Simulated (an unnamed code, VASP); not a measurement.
## One calculation of TiB2, two programs

File INCAR:

```
ALGO     = Normal         # electronic algorithm
EDIFF    = 1E-6           # SCF threshold, eV
ENCUT    = 500            # plane-wave cutoff, eV
GGA      = CA             # functional
GGA_COMPAT= False        
ISIF     = 2              # what is computed and relaxed
ISMEAR   = 1              # smearing method
LASPH    = True           # aspherical terms in the spheres
LCHARG   = False          # write CHGCAR
LREAL    = Auto         
LWAVE    = False          # write WAVECAR
NBANDS   = 132            # bands
NELM     = 120            # most SCF steps
PREC     = Accurate       # precision mode
SIGMA    = 0.1            # smearing width, eV
```

KPOINTS

```
k-points
0
Gamma
  3 2 2
```

POSCAR

```
TiB2
1.0
    6.0635047162      0.0000000578      0.0000000000
   -4.5476286123      7.8767236369      0.0000000000
    0.0000000000      0.0000000000      6.4483601606
Ti B
12 24
Direct
    0.0000000000      0.0000000000      0.0000000000
    0.0000000000      0.0000000000      0.5000000000
    0.0000000000      0.3333333333      0.0000000000
    0.0000000000      0.3333333333      0.5000000000
    0.0000000000      0.6666666667      0.0000000000
    0.0000000000      0.6666666667      0.5000000000
    0.5000000000      0.0000000000      0.0000000000
    0.5000000000      0.0000000000      0.5000000000
    0.5000000000      0.3333333333      0.0000000000
    0.5000000000      0.3333333333      0.5000000000
    0.5000000000      0.6666666667      0.0000000000
    0.5000000000      0.6666666667      0.5000000000
    0.1666666666      0.2222222222      0.2500000000
    0.3333333334      0.1111111111      0.2500000000
    0.1666666666      0.2222222222      0.7500000000
    0.3333333334      0.1111111111      0.7500000000
    0.1666666666      0.5555555556      0.2500000000
    0.3333333334      0.4444444444      0.2500000000
    0.1666666666      0.5555555556      0.7500000000
    0.3333333334      0.4444444444      0.7500000000
    0.1666666666      0.8888888889      0.2500000000
    0.3333333334      0.7777777778      0.2500000000
    0.1666666666      0.8888888889      0.7500000000
    0.3333333334      0.7777777778      0.7500000000
    0.6666666666      0.2222222222      0.2500000000
    0.8333333333      0.1111111111      0.2500000000
    0.6666666666      0.2222222222      0.7500000000
    0.8333333333      0.1111111111      0.7500000000
    0.6666666666      0.5555555556      0.2500000000
    0.8333333333      0.4444444444      0.2500000000
    0.6666666666      0.5555555556      0.7500000000
    0.8333333333      0.4444444444      0.7500000000
    0.6666666666      0.8888888889      0.2500000000
    0.8333333333      0.7777777778      0.2500000000
    0.6666666666      0.8888888889      0.7500000000
    0.8333333333      0.7777777778      0.7500000000
```

Input for the unnamed code:

```yaml
crystal:
  lattice:
    - [6.0635047162, 5.78e-08, 0.0]
    - [-4.5476286123, 7.8767236369, 0.0]
    - [0.0, 0.0, 6.4483601606]
  atoms:
    - { symbol: Ti, position: [0.0, 0.0, 0.0] }
    - { symbol: B, position: [0.1666666666, 0.2222222222, 0.25] }
    - { symbol: B, position: [0.3333333334, 0.1111111111, 0.25] }
    - { symbol: Ti, position: [0.0, 0.0, 0.5] }
    - { symbol: B, position: [0.1666666666, 0.2222222222, 0.75] }
    - { symbol: B, position: [0.3333333334, 0.1111111111, 0.75] }
    - { symbol: Ti, position: [0.0, 0.3333333333, 0.0] }
    - { symbol: B, position: [0.1666666666, 0.5555555556, 0.25] }
    - { symbol: B, position: [0.3333333334, 0.4444444444, 0.25] }
    - { symbol: Ti, position: [0.0, 0.3333333333, 0.5] }
    - { symbol: B, position: [0.1666666666, 0.5555555556, 0.75] }
    - { symbol: B, position: [0.3333333334, 0.4444444444, 0.75] }
    - { symbol: Ti, position: [0.0, 0.6666666667, 0.0] }
    - { symbol: B, position: [0.1666666666, 0.8888888889, 0.25] }
    - { symbol: B, position: [0.3333333334, 0.7777777778, 0.25] }
    - { symbol: Ti, position: [0.0, 0.6666666667, 0.5] }
    - { symbol: B, position: [0.1666666666, 0.8888888889, 0.75] }
    - { symbol: B, position: [0.3333333334, 0.7777777778, 0.75] }
    - { symbol: Ti, position: [0.5, 0.0, 0.0] }
    - { symbol: B, position: [0.6666666666, 0.2222222222, 0.25] }
    - { symbol: B, position: [0.8333333333, 0.1111111111, 0.25] }
    - { symbol: Ti, position: [0.5, 0.0, 0.5] }
    - { symbol: B, position: [0.6666666666, 0.2222222222, 0.75] }
    - { symbol: B, position: [0.8333333333, 0.1111111111, 0.75] }
    - { symbol: Ti, position: [0.5, 0.3333333333, 0.0] }
    - { symbol: B, position: [0.6666666666, 0.5555555556, 0.25] }
    - { symbol: B, position: [0.8333333333, 0.4444444444, 0.25] }
    - { symbol: Ti, position: [0.5, 0.3333333333, 0.5] }
    - { symbol: B, position: [0.6666666666, 0.5555555556, 0.75] }
    - { symbol: B, position: [0.8333333333, 0.4444444444, 0.75] }
    - { symbol: Ti, position: [0.5, 0.6666666667, 0.0] }
    - { symbol: B, position: [0.6666666666, 0.8888888889, 0.25] }
    - { symbol: B, position: [0.8333333333, 0.7777777778, 0.25] }
    - { symbol: Ti, position: [0.5, 0.6666666667, 0.5] }
    - { symbol: B, position: [0.6666666666, 0.8888888889, 0.75] }
    - { symbol: B, position: [0.8333333333, 0.7777777778, 0.75] }
basis:
  ecutwfc: 420
  xc_grid: 2
hamiltonian:
  xc: lda
  pseudopotentials: { kind: paw, paw: { folder: soft_1 } }
kpoints:
  mp_grid: { grid: [3, 2, 2] }
scf:
  occupations: { method: methfessel_paxton, width: 0.1 }
  max_iter: 120
output:
  forces: true
  stress: true
```

Alike in both runs: task single point; functional LDA; k mesh 3 × 2 × 2; occupations methfessel-paxton of order 1, width 0.1 eV; no spin polarisation.

|  | VASP | unnamed code |
| --- | --- | --- |
| version | VASP 6.6.1 | unnamed code |
| potentials or method | VASP PAW LDA potentials, release 64 (Ti_sv, B) | plane-wave PAW DFT |
| plane-wave cutoff (eV) | 500 | 420 |
| valence electrons in the cell | 216 | 216 |

The unnamed code gave:

- pressure (GPa): -11.3

Estimate VASP's values.

pressure (GPa): -10.8.

The unnamed code warns that its potentials were made for another functional, while VASP's fit it. LDA's correlation is that of Perdew and Zunger in VASP and of Perdew and Wang (1992) in the unnamed code.

The k mesh is coarse, so the values compare programs but aren't converged.

Cost of the runs:

- unnamed code: 1.6 s of wall time on 8 threads of an Intel Xeon 6975P-C (Granite Rapids), started by `dft run input.yaml --threads 8 --pin off --max-ram 18841MiB --backend cpu --events-out ev --progress --plain --runs-dir out`.

Each run was timed once on a shared host, so it is rough. A run may also have computed things that aren't shown. The unnamed code was a development build. These times show the scale of the cost.
